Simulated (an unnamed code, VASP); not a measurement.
Hf: VASP beside the unnamed code

Contents of POSCAR:

```
Hf
1.0
    5.0596548321      0.0000000000      0.0000000000
   -2.5298274161      4.3817896190      0.0000000000
    0.0000000000      0.0000000000      3.1467619751
Hf
3
Direct
    0.0000000000      0.0000000000      0.0000000000
    0.3333333333      0.6666666667      0.5000000000
    0.6666666667      0.3333333333      0.5000000000
```

File INCAR.step1:

```
  PREC = Accurate
  ENCUT = 520
  ISMEAR = -1
  SIGMA = 0.05
  LREAL = False
  LASPH = True
  NELM = 60
  NBANDS = 22
  GGA = PE
  ALGO = Normal
  EDIFF = 1E-4
  LWAVE = True
  LCHARG = False
```

Contents of INCAR.step2:

```
  PREC = Accurate
  ENCUT = 520
  EDIFF = 1E-6
  ISMEAR = -1
  SIGMA = 0.05
  LREAL = False
  LASPH = True
  NELM = 60
  ALGO = Normal
  ISIF = 2
  LWAVE = False
  LCHARG = False
  METAGGA = R2SCAN
  LMIXTAU = True
  NBANDS = 22
  ISTART = 1
```

Contents of KPOINTS:

```
regular mesh
0
Gamma
  6 6 9
```

Contents of input.yaml:

```yaml
crystal:
  lattice:
    - [5.0596548321, 0.0, 0.0]
    - [-2.5298274161, 4.381789619, 0.0]
    - [0.0, 0.0, 3.1467619751]
  atoms:
    - { symbol: Hf, position: [0.0, 0.0, 0.0] }
    - { symbol: Hf, position: [0.3333333333, 0.6666666667, 0.5] }
    - { symbol: Hf, position: [0.6666666667, 0.3333333333, 0.5] }
hamiltonian:
  xc: r2scan
  pseudopotentials: { kind: paw }
kpoints:
  mp_grid: { grid: [6, 6, 9] }
scf:
  occupations: { method: fermi_dirac, width: 0.05 }
output:
  forces: true
  stress: true
  eigenvalues: true
  write_density: true
  write_potential: true
  elf: true
  volumetric_format: npy
```

Alike in both runs: task single point; functional r2SCAN; k mesh 6 × 6 × 9; occupations fermi-dirac, width 0.05 eV; no spin polarisation.

```csv
,VASP,unnamed code
version,VASP 6.6.1,unnamed code
potentials or method,"VASP PAW PBE potentials, release 64 (Hf_pv)",unnamed-code PAW
plane-wave cutoff (eV),520,500
valence electrons in the cell,30,78
```

The unnamed code gave:

```
gap on the k mesh at the Fermi level (eV)                     : none
pressure (GPa)                                                : -5.3
traceless stress, the component that is largest in VASP (GPa) : -0.31
```

Q: What did VASP give for the same quantities?

A: gap on the k mesh at the Fermi level (eV): none; pressure (GPa): -5.9; traceless stress, the component that is largest in VASP (GPa): -0.33.

VASP's potentials were made for PBE, not for r2SCAN. A gap of «none» marks a metal or a gap that the smearing closes. VASP's potentials hold 30 valence electrons a cell and the unnamed code's 78, so a difference there can come from the potentials and not from the codes.

Neither program's run includes spin-orbit coupling.

Run times:

- unnamed code: 11 s of wall time on 2 threads of an Arm Neoverse V2, started by `dft run input.yaml --threads 2 --pin off --max-ram 5632MiB --backend cpu --events-out ev --progress --plain --runs-dir out`.

Each run was timed once on a host shared with other jobs, which can slow it. A time includes anything else that the run computed. The unnamed code was a development build.
